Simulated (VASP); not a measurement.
Write the native input for VASP 6.6.1 that does the following.

| Item | Value |
| --- | --- |
| Task | single point |
| Functional | PBE |
| Potentials or basis | VASP PAW PBE potentials, release 64 (Si, Ge_d, C) |
| Cutoff | 520 eV |
| k mesh | 1 × 1 × 1 |
| Occupations | fermi-dirac, width 0.01 eV |
| Spin | no spin polarisation |
| Dipole correction | no |
| Further INCAR settings | LREAL = Auto; ALGO = Normal; EDIFF = 1e-06; NBANDS = 88 |

The structure of Si15GeC15 (a cell with a defect) lies in POSCAR:

```
Si15GeC15
1.0
    6.1879230300      0.0000000600      0.0000000000
   -3.0939615600      5.3588985100      0.0000000000
    0.0000000000      0.0000000000     10.1287833600
Si Ge C
15 1 15
Direct
    0.3278793131      0.1648116639      0.9339613322
   -0.0242481306     -0.0396105651      0.6881540213
   -0.0046193095     -0.0010287561      0.1849669337
    0.3327507178      0.6679255025      0.9399482309
    0.2030162941      0.8141307359      0.4268874006
    0.0050610280      0.4907278977      0.6950974021
   -0.0055845119      0.4970056804      0.1872226834
    0.8334854058      0.1620170541      0.9374192006
    0.6906028660      0.3807689126      0.4457722946
    0.4990376915     -0.0003381348      0.6874121750
    0.4995962968      0.0121237545      0.1853512839
    0.8353139314      0.6591899330      0.9462367453
    0.5988588051      0.8155939053      0.4211567025
    0.5149399114      0.5108691579      0.6978492627
    0.4913915901      0.5014407281      0.1831283121
    0.1929195638      0.3583643140      0.4301225374
    0.3224614519      0.1609304560      0.7381192523
    0.1568109960      0.3275352178      0.2356669024
   -0.0015335887     -0.0053079938     -0.0011148427
    0.3369066143      0.6689094733      0.7513263666
    0.1657463857      0.8327711342      0.2450561841
    0.0081129499      0.5083764872      0.5075871225
    0.0014208913      0.4933650068      0.0029088390
    0.8315327032      0.1511219047      0.7452863519
    0.6634647031      0.3489414768      0.2525999332
    0.5084984169      0.0350980652      0.4989025651
    0.4992074538      0.0055651306     -0.0036379493
    0.8398084808      0.6445749893      0.7691359093
    0.6602048648      0.8383271211      0.2395343956
    0.6821894561      0.6533723213      0.5391733445
    0.4966365155      0.4983001572     -0.0032922019
```

These files were run (other wordings do the same):

INCAR

```
SYSTEM = Si15GeC15
PREC = Accurate ; ENCUT = 520
EDIFF = 1E-6 ; ISMEAR = -1
SIGMA = 0.01 ; LREAL = Auto
LASPH = .True. ; NELM = 120
ALGO = Normal ; ISIF = 2
LWAVE = .False. ; LCHARG = .False.
GGA = PE ; NBANDS = 88
GGA_COMPAT = .False.
```

KPOINTS

```
Automatic mesh
0
Gamma
  1 1 1
  0 0 0
```

Potentials or basis: VASP PAW PBE potentials, release 64 (Si, Ge_d, C).

Command:

```console
$ cat potpaw_PBE.64/Si/POTCAR potpaw_PBE.64/Ge_d/POTCAR potpaw_PBE.64/C/POTCAR > POTCAR
$ mpirun -np 1 vasp_gam > vasp.out
```

Results of the run:

```json
{"Pressure": "6.2 GPa", "Largest force": "0.055 eV/Å", "Band gap on the k mesh": "1.19 eV"}
```

Caveat: the k points lie up to 1.17 Å⁻¹ apart, too coarse for converged energies, forces and pressures.

It took 92 s on 1 thread of Intel(R) Xeon(R) Processor (Emerald Rapids), on a shared host, peak memory 0.4 GiB.
